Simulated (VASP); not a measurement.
# AlGaN2 (P-4m2) in VASP: notebook, part 2 of 2

VASP 6.6.1.

**3. Single point, r2SCAN**

This run uses another cell than the first one, of 11.08 Å³/atom.

POSCAR reads:

```
AlGaN2
1.0
    3.2012969537      0.0000000000      0.0000000000
    0.0000000000      3.2012969537      0.0000000000
    0.0000000000      0.0000000000      4.3238891870
Al Ga N
1 1 2
Direct
    0.5000000000      0.5000000000      0.5000000000
    0.0000000000      0.0000000000      0.0000000000
    0.5000000000      0.0000000000      0.7384412897
    0.0000000000      0.5000000000      0.2615587103
```

INCAR.step1 reads:

```
SYSTEM = AlGaN2
  ALGO = Normal
  EDIFF = 1E-5
  ENCUT = 1460
  GGA = PE
  GGA_COMPAT = .False.
  ISMEAR = 0
  LASPH = .True.
  LCHARG = .False.
  LREAL = .False.
  LWAVE = .True.
  NBANDS = 21
  NELM = 120
  PREC = Accurate
  SIGMA = 0.02
```

INCAR.step2 reads:

```
SYSTEM = AlGaN2
  ALGO = Normal
  EDIFF = 1E-6
  ENCUT = 1460
  GGA_COMPAT = .False.
  ISIF = 2
  ISMEAR = 0
  ISTART = 1
  LASPH = .True.
  LCHARG = .False.
  LMIXTAU = .True.
  LREAL = .False.
  LWAVE = .False.
  METAGGA = R2SCAN
  NBANDS = 21
  NELM = 120
  PREC = Accurate
  SIGMA = 0.02
```

KPOINTS reads:

```
k-points
0
Gamma
  8 8 6
  0 0 0
```

Potentials or basis: VASP PAW PBE potentials, release 64 (Al, Ga_d, N_h).

The run is started by

```bash
$ cat potpaw_PBE.64/Al/POTCAR potpaw_PBE.64/Ga_d/POTCAR potpaw_PBE.64/N_h/POTCAR > POTCAR
$ cp INCAR.step1 INCAR
$ mpirun -np 1 vasp_std > vasp.out
$ cp INCAR.step2 INCAR
$ mpirun -np 1 vasp_std > vasp.out
```

OUTCAR:

```text
SYSTEM = AlGaN2
   EDIFF = 1E-6
   ENCUT = 1460
   ISIF = 2
   ISMEAR = 0
   ISTART = 1
   LASPH = .True.
   LREAL = .False.
   METAGGA = R2SCAN
   NELM = 120
   PREC = Accurate

 ion  position               nearest neighbor table
   1  0.500  0.500  0.500-   3 1.90   4 1.90   3 1.90   4 1.90   2 3.13   2 3.13   2 3.13   2 3.13
                             2 3.13   2 3.13   2 3.13   2 3.13
   2  0.000  0.000  0.000-   3 1.96   4 1.96   4 1.96   3 1.96   1 3.13   1 3.13   1 3.13   1 3.13
                             1 3.13   1 3.13   1 3.13   1 3.13
   3  0.500  0.000  0.738-   1 1.90   1 1.90   2 1.96   2 1.96
   4  0.000  0.500  0.262-   1 1.90   1 1.90   2 1.96   2 1.96

  LATTYP: Found a simple tetragonal cell.
 ALAT       =     3.2012969537
 C/A-ratio  =     1.3506679479

  Lattice vectors:

 A1 = (   3.2012969537,   0.0000000000,   0.0000000000)
 A2 = (   0.0000000000,   3.2012969537,   0.0000000000)
 A3 = (   0.0000000000,   0.0000000000,   4.3238891870)

Analysis of symmetry for initial positions (statically):
=====================================================================
 Subroutine PRICEL returns:
 Original cell was already a primitive cell.

 Routine SETGRP: Setting up the symmetry group for a
 simple tetragonal supercell.

 Subroutine GETGRP returns: Found  8 space group operations
 (whereof  8 operations were pure point group operations)
 out of a pool of 16 trial point group operations.

The static configuration has the point symmetry D_2d.

Analysis of symmetry for dynamics (positions and initial velocities):
=====================================================================
 Subroutine PRICEL returns:
 Original cell was already a primitive cell.

 Routine SETGRP: Setting up the symmetry group for a
 simple tetragonal supercell.

[... 124 lines left out ...]
   EFERMI_NEDOS =   21; number of points for ismear=-14 and -15
   IALGO  =     38    algorithm
   IMIX   =      4    mixing-type and parameters
     AMIX     =   0.40;   BMIX     =  1.00
     AMIX_MAG =   1.60;   BMIX_MAG =  1.00
  volume/ion in A,a.u.               =      11.08        74.76
  Fermi-wavevector in a.u.,A,eV,Ry     =   1.370536  2.589938 25.556762  1.878369
  Thomas-Fermi vector in A             =   2.496313
   LORBIT       =      0    0 simple, 1 ext, 2 COOP (PROOUT), +10 PAW based schemes
   METAGGA = R2SCAN    functional components
   LHFCALC =     F    Hartree Fock is set to
   AEXX    =    0.0000 exact exchange contribution
   IVDW    =     0    specifies the selected vdW correction
   LEPSILON=     F    determine dielectric tensor
   LRPA    =     F    only Hartree local field effects (RPA)
 non-spin polarized calculation
 Gauss-broadening in eV      SIGMA  =   0.02
  energy-cutoff  :     1460.00
  volume of cell :       44.31
 maximum number of plane-waves:      5708
 NGX is ok and might be reduce to    40

 number of electron      25.9999999 magnetization

 Free energy of the ion-electron system (eV)
  ---------------------------------------------------
  ext. energy  EPLUGINS =         0.00000000
  ---------------------------------------------------
  free energy    TOTEN  =       -41.04958838 eV

  energy without entropy =      -41.04958838  energy(sigma->0) =      -41.04958838

 E-fermi :   5.6372     XC(G=0): -11.9817

 val. band max:        5.4828278680   @ k =   0.0000   0.0000   0.0000
 cond. band min:       8.7689981660   @ k =   0.0000   0.0000   0.0000
 fundamental gap:      3.2861702980
 Fermi energy:         5.6372454252

 k-point     1 :       0.0000    0.0000    0.0000
  band No.  band energies     occupation
      1     -10.6393      2.00000
      2      -9.0885      2.00000
      3      -7.8096      2.00000
      4      -7.8096      2.00000
      5      -7.7390      2.00000
      6      -7.5804      2.00000
[... 565 lines left out ...]
     20      18.3353      0.00000
     21      18.4887      0.00000

 [... further k-points ...]

------------------------ aborting loop because EDIFF is reached ----------------------------------------

  FORCE on cell =-STRESS in cart. coord.  units (eV):
  Direction    XX          YY          ZZ          XY          YZ          ZX
  --------------------------------------------------------------------------------------
  -------------------------------------------------------------------------------------
  Total       -1.4133874     -1.4133874      0.0713351      0.0000000      0.0000000     -0.0000000
  in kB      -51.1028733    -51.1028733      2.5792136      0.0000000      0.0000000     -0.0000000
  external PRESSURE =     -33.2088443 kB  Pullay stress =       0.0000000 kB

 VOLUME and BASIS-vectors are now :
 -----------------------------------------------------------------------------
  energy-cutoff  :     1460.00
  volume of cell :       44.31
      direct lattice vectors                 reciprocal lattice vectors
     3.201296954  0.000000000  0.000000000     0.312373396  0.000000000  0.000000000
     0.000000000  3.201296954  0.000000000     0.000000000  0.312373396  0.000000000
     0.000000000  0.000000000  4.323889187     0.000000000  0.000000000  0.231273272

 POSITION                                       TOTAL-FORCE (eV/Angst)
 -----------------------------------------------------------------------------------
      1.60065      1.60065      2.16194        -0.000000      0.000000     -0.000000
      0.00000      0.00000      0.00000         0.000000     -0.000000     -0.000000
      1.60065      0.00000      3.19294        -0.000000     -0.000000     -0.085040
      0.00000      1.60065      1.13095        -0.000000     -0.000000      0.085040
 -----------------------------------------------------------------------------------
    total drift:                               -0.000000      0.000000     -0.000000

  FREE ENERGIE OF THE ION-ELECTRON SYSTEM (eV)
  ---------------------------------------------------
  free  energy   TOTEN  =       -41.0495883765 eV

  energy  without entropy=      -41.0495883765  energy(sigma->0) =      -41.04958838
```

OUTCAR.step1:

```text
SYSTEM = AlGaN2
   EDIFF = 1E-5
   ENCUT = 1460
   GGA = PE
   ISMEAR = 0
[... 808 lines left out ...]
      1.60065      1.60065      2.16194        -0.000000      0.000000      0.000000
      0.00000      0.00000      0.00000         0.000000     -0.000000      0.000000
      1.60065      0.00000      3.19294        -0.000000     -0.000000     -0.104520
      0.00000      1.60065      1.13095        -0.000000     -0.000000      0.104520
 -----------------------------------------------------------------------------------
    total drift:                               -0.000000      0.000000     -0.000000

  FREE ENERGIE OF THE ION-ELECTRON SYSTEM (eV)
  ---------------------------------------------------
  free  energy   TOTEN  =       -26.9871636700 eV

  energy  without entropy=      -26.9871636700  energy(sigma->0) =      -26.98716367
```

It took 8.6 min on 1 thread of Intel Xeon Platinum 8488C (Sapphire Rapids), shared host; peak memory 0.51 GiB.

Results:

```
Free energy            : -41.0496 eV
Pressure               : -3.3 GPa
Largest force          : 0.085 eV/Å
Band gap on the k mesh : 3.29 eV
```

Forces in eV/Å, atoms in the order of the input:
```
Al   0.000  0.000  0.000
Ga   0.000  0.000  0.000
N    0.000  0.000 -0.085
N    0.000  0.000  0.085
```

Stress tensor (GPa, compression positive):
```
-5.11  0.00  0.00
 0.00 -5.11  0.00
 0.00  0.00  0.26
```

Caveat: the stress differs along the axes, from -5 to 0 GPa; the PAW data sets were made with another functional, which shifts forces and pressure a little.
